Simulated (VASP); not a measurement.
# PtS2 (P-3m1) in VASP: single point with PBE+D3(BJ)

Aim: the single point of PtS2 with PBE+D3(BJ).

Program: VASP 6.6.1. These are calculated values, not measurements. Logs are shortened: lines on timing, memory, paths and dates and some standing lists are left out, and cuts for length are marked.

**1. The cell of the first run**

Symmetry: P-3m1, No. 164, trigonal system. The conventional cell has a = 3.543 Å, b = 3.543 Å, c = 5.039 Å, α = 90.00°, β = 90.00°, γ = 120.00°. Pt (site symmetry -3m) has 6 S at 2.34 Å within 3.1 Å. S (site symmetry 3m) has 3 Pt at 2.34 Å and 3 S at 3.07 Å within 3.1 Å.

**2. Single point, PBE+D3(BJ)**

Contents of INCAR:

```
ALGO = Normal
EDIFF = 1E-6
ENCUT = 500
GGA = PE
GGA_COMPAT = F
ISIF = 2
ISMEAR = 0
IVDW = 12
LASPH = T
LCHARG = F
LREAL = F
LWAVE = F
NBANDS = 18
NELM = 120
PREC = Accurate
SIGMA = 0.02
```

Contents of KPOINTS:

```
k-points
0
Gamma
  12 12 8
```

Contents of POSCAR:

```
PtS2
1.0
    3.5432000000      0.0000000000      0.0000000000
   -1.7716000000      3.0685012107      0.0000000000
    0.0000000000      0.0000000000      5.0388000000
Pt S
1 2
Direct
    0.0000000000      0.0000000000      0.0000000000
    0.3333333333      0.6666666667      0.2270000000
    0.6666666667      0.3333333333      0.7730000000
```

Potentials or basis: VASP PAW PBE potentials, release 64 (Pt, S).

Launch:

```console
> cat potpaw_PBE.64/Pt/POTCAR potpaw_PBE.64/S/POTCAR > POTCAR
> mpirun -np 1 vasp_std > vasp.out
```

OUTCAR:

```text
EDIFF = 1E-6
   ENCUT = 500
   GGA = PE
   ISIF = 2
   ISMEAR = 0
   IVDW = 12
   LASPH = T
   LREAL = F
   NELM = 120
   PREC = Accurate
 IVDW          = 12

 ion  position               nearest neighbor table
   1  0.000  0.000  0.000-   2 2.34   3 2.34   3 2.34   2 2.34   3 2.34   2 2.34
   2  0.333  0.667  0.227-   1 2.34   1 2.34   1 2.34
   3  0.667  0.333  0.773-   1 2.34   1 2.34   1 2.34

  LATTYP: Found a hexagonal cell.
 ALAT       =     3.5432000000
 C/A-ratio  =     1.4221043125

  Lattice vectors:

 A1 = (   3.5432000000,   0.0000000000,   0.0000000000)
 A2 = (  -1.7716000000,   3.0685012107,   0.0000000000)
 A3 = (   0.0000000000,   0.0000000000,   5.0388000000)

Analysis of symmetry for initial positions (statically):
=====================================================================
 Subroutine PRICEL returns:
 Original cell was already a primitive cell.

 Routine SETGRP: Setting up the symmetry group for a
 hexagonal supercell.

 Subroutine GETGRP returns: Found 12 space group operations
 (whereof 12 operations were pure point group operations)
 out of a pool of 24 trial point group operations.

The static configuration has the point symmetry D_3d.

Analysis of symmetry for dynamics (positions and initial velocities):
=====================================================================
 Subroutine PRICEL returns:
 Original cell was already a primitive cell.

 Routine SETGRP: Setting up the symmetry group for a
 hexagonal supercell.

 Subroutine GETGRP returns: Found 12 space group operations
 (whereof 12 operations were pure point group operations)
 out of a pool of 24 trial point group operations.

The dynamic configuration has the point symmetry D_3d.

 Subroutine INISYM returns: Found 12 space group operations
 (whereof 12 operations are pure point group operations),
 and found     1 'primitive' translations

----------------------------------------------------------------------------------------

                                     Primitive cell

  volume of cell :      54.7834

  direct lattice vectors                    reciprocal lattice vectors
     3.543200000  0.000000000  0.000000000     0.282230752  0.162946001  0.000000000
    -1.771600000  3.068501211  0.000000000     0.000000000  0.325892001  0.000000000
     0.000000000  0.000000000  5.038800000     0.000000000  0.000000000  0.198459951

  length of vectors
     3.543200000  3.543200000  5.038800000     0.325892001  0.325892001  0.198459951

  position of ions in fractional coordinates (direct lattice)
     0.000000000  0.000000000  0.000000000
     0.333333333  0.666666667  0.227000000
     0.666666667  0.333333333  0.773000000

  ion indices of the primitive-cell ions
   primitive index   ion index
                 1           1
                 2           2
                 3           3

----------------------------------------------------------------------------------------

 KPOINTS: k-points

Automatic generation of k-mesh.
 Grid dimensions read from file:
 generate k-points for:   12   12    8

 Generating k-lattice:

  Cartesian coordinates                     Fractional coordinates (reciprocal lattice)
     0.023519229  0.013578833  0.000000000     0.083333333 -0.000000000  0.000000000
     0.000000000  0.027157667  0.000000000     0.000000000  0.083333333  0.000000000
     0.000000000  0.000000000  0.024807494     0.000000000  0.000000000  0.125000000

  Length of vectors
     0.027157667  0.027157667  0.024807494

  Shift w.r.t. Gamma in fractional coordinates (k-lattice)
     0.000000000  0.000000000  0.000000000

 Subroutine IBZKPT returns following result:
 ===========================================

 Found    131 irreducible k-points:

 Following reciprocal coordinates:
            Coordinates               Weight
  0.000000  0.000000  0.000000      1.000000
  0.083333 -0.000000  0.000000      6.000000
  0.166667 -0.000000  0.000000      6.000000
  0.250000 -0.000000  0.000000      6.000000
  0.333333 -0.000000  0.000000      6.000000
  0.416667 -0.000000  0.000000      6.000000
[... 16 lines left out ...]
  0.166667 -0.000000  0.125000      6.000000
  0.000000  0.166667  0.125000      6.000000
 [... further k-points ...]
   k-points           NKPTS =    131   k-points in BZ     NKDIM =    131   number of bands    NBANDS=     18
   number of dos      NEDOS =    301   number of ions     NIONS =      3
   total plane-waves  NPLWV =  31360
   dimension x,y,z NGX =    28 NGY =   28 NGZ =   40
   dimension x,y,z NGXF=    56 NGYF=   56 NGZF=   80
   ions per type =               1   2
   NGX,Y,Z   is equivalent  to a cutoff of  13.14, 13.14, 13.20 a.u.
   NGXF,Y,Z  is equivalent  to a cutoff of  26.28, 26.28, 26.39 a.u.
 SYSTEM =  unknown system
   PREC   = accura    normal or accurate (medium, high low for compatibility)
   ISTART =      0    job   : 0-new  1-cont  2-samecut
   ICHARG =      2    charge: 1-file 2-atom 10-const
   ISPIN  =      1    spin polarized calculation?
   LNONCOLLINEAR =      F non collinear calculations
   LSORBIT =      F    spin-orbit coupling
   LASPH  =      T    aspherical Exc in radial PAW
   ENCUT  =  500.0 eV  36.75 Ry    6.06 a.u.   6.46  6.46  9.19*2*pi/ulx,y,z
   NELM   =    120;   NELMIN=  2; NELMDL= -5     # of ELM steps
   EDIFF  = 0.1E-05   stopping-criterion for ELM
   LREAL  =      F    real-space projection
   EDIFFG = 0.1E-04   stopping-criterion for IOM
   NSW    =      0    number of steps for IOM
   IBRION =     -1    ionic relax: 0-MD 1-quasi-New 2-CG
   NFREE  =      0    steps in history (QN), initial steepest desc. (CG)
   ISIF   =      2    stress and relaxation
   ISYM   =      2    0-nonsym 1-usesym 2-fastsym
   POTIM  = 0.5000    time-step for ionic-motion
   TEBEG  =    0.0;   TEEND  =   0.0 temperature during run
   PSTRESS=    0.0 pullay stress
   NELECT =      22.0000    total number of electrons
   NUPDOWN=      -1.0000    fix difference up-down
   EMIN   =  10.00;   EMAX   =-10.00  energy-range for DOS
   EFERMI =   0.00;   METHOD = LEGACY
   ISMEAR =     0;   SIGMA  =   0.02  broadening in eV -4-tet -1-fermi 0-gaus
   EFERMI_NEDOS =   21; number of points for ismear=-14 and -15
   IALGO  =     38    algorithm
   IMIX   =      4    mixing-type and parameters
     AMIX     =   0.40;   BMIX     =  1.00
     AMIX_MAG =   1.60;   BMIX_MAG =  1.00
  volume/ion in A,a.u.               =      18.26       123.23
  Fermi-wavevector in a.u.,A,eV,Ry     =   1.207812  2.282434 19.848315  1.458810
  Thomas-Fermi vector in A             =   2.343439
   LORBIT       =      0    0 simple, 1 ext, 2 COOP (PROOUT), +10 PAW based schemes
   GGA     = PE    functional components
   LHFCALC =     F    Hartree Fock is set to
   AEXX    =    0.0000 exact exchange contribution
   IVDW    =    12    specifies the selected vdW correction
   LEPSILON=     F    determine dielectric tensor
   LRPA    =     F    only Hartree local field effects (RPA)
 non-spin polarized calculation
 Gauss-broadening in eV      SIGMA  =   0.02
  energy-cutoff  :      500.00
  volume of cell :       54.78
 maximum number of plane-waves:      1413
 NGX is ok and might be reduce to    28

 number of electron      22.0000001 magnetization

 Free energy of the ion-electron system (eV)
  ---------------------------------------------------
  ext. energy  EPLUGINS =         0.00000000
  ---------------------------------------------------
  free energy    TOTEN  =       -15.27122366 eV

  energy without entropy =      -15.27122366  energy(sigma->0) =      -15.27122366

 E-fermi :   6.9169     XC(G=0): -10.5745

 val. band max:        6.7823989159   @ k =   0.0000   0.1667   0.1250
 cond. band min:       7.6033666898   @ k =   0.0000   0.2500   0.2500
 fundamental gap:      0.8209677739
 Fermi energy:         6.9169277310

 k-point     1 :       0.0000    0.0000    0.0000
  band No.  band energies     occupation
      1      -8.8195      2.00000
      2      -5.5786      2.00000
      3      -0.2975      2.00000
      4      -0.2975      2.00000
      5      -0.1782      2.00000
      6       2.7628      2.00000
[... 10 lines left out ...]
     17      14.6632      0.00000
     18      18.7822      0.00000

 k-point     2 :       0.0833   -0.0000    0.0000
  band No.  band energies     occupation
      1      -8.7257      2.00000
      2      -5.6398      2.00000
      3      -0.2333      2.00000
      4      -0.2191      2.00000
      5      -0.0847      2.00000
      6       2.6289      2.00000
[... 10 lines left out ...]
     17      14.9681      0.00000
     18      18.1605      0.00000

 k-point     3 :       0.1667   -0.0000    0.0000
  band No.  band energies     occupation
      1      -8.4543      2.00000
      2      -5.8008      2.00000
      3      -0.0551      2.00000
      4      -0.0272      2.00000
      5       0.2050      2.00000
      6       2.2005      2.00000
[... 10 lines left out ...]
     17      15.7074      0.00000
     18      16.9066      0.00000

 k-point     4 :       0.2500   -0.0000    0.0000
  band No.  band energies     occupation
      1      -8.0376      2.00000
      2      -6.0108      2.00000
      3       0.1579      2.00000
      4       0.1875      2.00000
      5       0.6820      2.00000
      6       1.5418      2.00000
[... 375 lines left out ...]
      4      -0.2361      2.00000
      5       0.1294      2.00000
      6       2.6145      2.00000
[... 10 lines left out ...]
     17      15.0900      0.00000
     18      17.7566      0.00000

 k-point    23 :       0.1667   -0.0000    0.1250
  band No.  band energies     occupation
      1      -8.4174      2.00000
      2      -5.8858      2.00000
      3      -0.0928      2.00000
      4      -0.0417      2.00000
      5       0.3849      2.00000
      6       2.2294      2.00000
[... 10 lines left out ...]
     17      15.4029      0.00000
     18      16.7117      0.00000

 k-point    24 :       0.0000    0.1667    0.1250
  band No.  band energies     occupation
      1      -8.4222      2.00000
      2      -5.8683      2.00000
      3      -0.1971      2.00000
      4      -0.0653      2.00000
      5       0.4855      2.00000
      6       2.1522      2.00000
[... 10 lines left out ...]
     17      15.9916      0.00000
     18      16.4583      0.00000

 [... further k-points ...]

------------------------ aborting loop because EDIFF is reached ----------------------------------------

 Edisp (eV)   -1.26777

 E8    (eV) :    -0.5069

  FORCE on cell =-STRESS in cart. coord.  units (eV):
  Direction    XX          YY          ZZ          XY          YZ          ZX
  --------------------------------------------------------------------------------------
  -------------------------------------------------------------------------------------
  Total       2.65749     2.65749     2.10564     0.00000     0.00000     0.00000
  in kB      77.72012    77.72012    61.58090     0.00000     0.00000     0.00000
  external pressure =       72.34 kB  Pullay stress =        0.00 kB

 VOLUME and BASIS-vectors are now :
 -----------------------------------------------------------------------------
  energy-cutoff  :      500.00
  volume of cell :       54.78
      direct lattice vectors                 reciprocal lattice vectors
     3.543200000  0.000000000  0.000000000     0.282230752  0.162946001  0.000000000
    -1.771600000  3.068501211  0.000000000     0.000000000  0.325892001  0.000000000
     0.000000000  0.000000000  5.038800000     0.000000000  0.000000000  0.198459951

 POSITION                                       TOTAL-FORCE (eV/Angst)
 -----------------------------------------------------------------------------------
      0.00000      0.00000      0.00000        -0.000000      0.000000      0.000000
     -0.00000      2.04567      1.14381        -0.000000      0.000000      1.245902
      1.77160      1.02283      3.89499         0.000000      0.000000     -1.245902
 -----------------------------------------------------------------------------------
    total drift:                                0.000000     -0.000000      0.000000

  FREE ENERGIE OF THE ION-ELECTRON SYSTEM (eV)
  ---------------------------------------------------
  free  energy   TOTEN  =       -16.5389964693 eV

  energy  without entropy=      -16.5389964693  energy(sigma->0) =      -16.53899647
```

It took 99 s on 1 thread of Intel Xeon (Emerald Rapids), shared host; peak memory 0.27 GiB.

What came out:

* Free energy: -16.5390 eV
* Pressure: 7.2 GPa
* Largest force: 1.246 eV/Å
* Band gap on the k mesh: 0.82 eV (least direct gap 0.97 eV)
* Dispersion energy per atom: -0.423 eV

Forces on the atoms (eV/Å):
```
Pt   0.000  0.000  0.000
S    0.000  0.000  1.246
S    0.000  0.000 -1.246
```

Caveat: the cell stands under pressure; spin-orbit coupling is left out, which moves the levels of the heavy elements; forces of over 1 eV/Å act on the atoms, so gaps and moduli don't describe the material at rest. A k mesh can miss the band edges.
